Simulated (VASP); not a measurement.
Crystal: Zr2N.

```
CELL_PARAMETERS angstrom
5.41300 0.00000 0.00000
0.00000 5.41300 0.00000
0.00000 0.00000 3.30779
ATOMIC_POSITIONS crystal
Zr 0.29613 0.29613 0.00000
Zr 0.70387 0.70387 0.00000
Zr 0.79613 0.20387 0.50000
Zr 0.20387 0.79613 0.50000
N 0.00000 0.00000 0.00000
N 0.50000 0.50000 0.50000
```

```yaml
Program: VASP 6.6.1
Task: relaxation of cell and atoms
Functional: PBEsol
Potentials_or_basis: VASP PAW PBE potentials, release 64 (Zr_sv, N)
Cutoff: 600 eV
k_mesh: 4 × 4 × 4
Occupations: gaussian, width 0.1 eV
Spin: no spin polarisation
```

At the start: pressure -4.7 GPa; volume 16.15 Å³/atom.

How do energy, volume and symmetry change on relaxing?

Over 6 steps the energy falls by 6.4 meV/atom and the volume is 15.74 Å³/atom (-2.6 %); space group P4_2/mnm (No. 136, to 0.1 Å) before and after.

The path:
```
step  energy change (eV)  largest force (eV/Å)  pressure (GPa)  volume (Å³)
   1              0.0000                0.1119           -4.74        96.92
   2              0.0751                0.1258            9.23        90.37
   3             -0.0383                0.0357           -0.06        94.45
   4             -0.0383                0.0342            0.05        94.40
   5             -0.0384                0.0129            0.05        94.42
   6             -0.0384                0.0008            0.04        94.43
```

Final structure:
```xyz
6
Lattice="5.3660 0.0000 0.0000 0.0000 5.3660 0.0000 0.0000 0.0000 3.2794" Properties=species:S:1:pos:R:3 pbc="T T T"
Zr    1.5920    1.5920    0.0000
Zr    3.7740    3.7740    3.2794
Zr    4.2751    1.0910    1.6397
Zr    1.0910    4.2751    1.6397
N     0.0000    0.0000    3.2794
N     2.6830    2.6830    1.6397
```

Caveat: the k points lie up to 0.48 Å⁻¹ apart in the final cell, too coarse for converged energies and pressures of a metal; the PAW data sets were made with another functional, which shifts forces and pressure a little.

The PBEsol cell relaxation behind this (6 atoms in its input) needed 2.4 min (wall time) on one MPI rank of AMD EPYC 9R45 (Zen 5). Command: `mpirun -np 1 vasp_std > vasp.out`. The host was shared with other jobs.
